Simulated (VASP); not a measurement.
Input of a VASP 6.6.1 run:

INCAR

```
PREC = Accurate
ENCUT = 600
EDIFF = 1E-6
ISMEAR = -1
SIGMA = 0.1
LREAL = F
LASPH = T
NELM = 120
ALGO = Normal
ISIF = 2
LWAVE = F
LCHARG = F
GGA = PE
NBANDS = 13
GGA_COMPAT = F
```

Contents of KPOINTS:

```
regular mesh
0
Gamma
  16 16 16
```

The input POSCAR:

```
AlCo
1.0
    2.8528193273      0.0000000000      0.0000000000
    0.0000000000      2.8528193273      0.0000000000
    0.0000000000      0.0000000000      2.8528193273
Co Al
1 1
Direct
    0.0000000000      0.0000000000      0.0000000000
    0.5000000000      0.5000000000      0.5000000000
```

Potentials or basis: VASP PAW PBE potentials, release 64 (Co, Al).

Launch:

```console
$ cat potpaw_PBE.64/Co/POTCAR potpaw_PBE.64/Al/POTCAR > POTCAR
$ mpirun -np 1 vasp_std > vasp.out
```

Task: Predict the pressure.

Result: -0.1 GPa.

Task: Estimate the band gap on the k mesh.

Result: Zero (bands 6 and 7 overlap by 2.63 eV).

Caveat: the run has no spin polarisation. Spin polarisation is off, so any magnetic state and its effect on volume and gap are missing.

Timing: the PBE single point behind this (2 atoms in its input) took 50 s of wall time on one MPI rank of Intel Xeon 8481C. The host was shared with other jobs.
